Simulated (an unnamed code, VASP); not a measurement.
Sr: VASP beside the unnamed code

```
CELL_PARAMETERS angstrom
4.25175 0.00000 0.00000
-2.12587 3.68212 0.00000
0.00000 0.00000 6.95472
ATOMIC_POSITIONS crystal
Sr 0.33333 0.66667 0.25000
Sr 0.66667 0.33333 0.75000
```

Change from the starting cell: volume scaled by 0.96.

Alike in both runs: task single point; functional LDA; k mesh 10 × 10 × 5; occupations fermi-dirac, width 0.08 eV; no spin polarisation.

|  | VASP | unnamed code |
| --- | --- | --- |
| version | VASP 6.6.1 | unnamed code |
| potentials or method | VASP PAW LDA potentials, release 64 (Sr_sv), cutoff 520 eV | all-electron LAPW, scalar-relativistic |

|  | VASP | unnamed code | unnamed code less VASP |
| --- | --- | --- | --- |
| pressure (GPa) | -1.2 | -1.2 | +0.01 |

LDA's correlation is that of Perdew and Zunger in VASP and of Perdew and Wang (1992) in the unnamed code. The unnamed code ran all-electron here, and VASP with PAW potentials.

How long it took:

|  | VASP | unnamed code |
| --- | --- | --- |
| wall time | not given | 7.6 s |
| run on | 1 core | 1 thread |
| processor | Intel Xeon 6975P-C (Granite Rapids) | Arm Neoverse V2 |
| launch command | `mpirun -np 1 vasp_std > vasp.out` | `dft run input.yaml --threads 1 --pin off --max-ram 3072MiB --backend cpu --events-out ev --progress --plain --runs-dir out` |

Each run was timed once on a shared host, so it is rough. A time includes anything else that the run computed. The unnamed code was a development build.
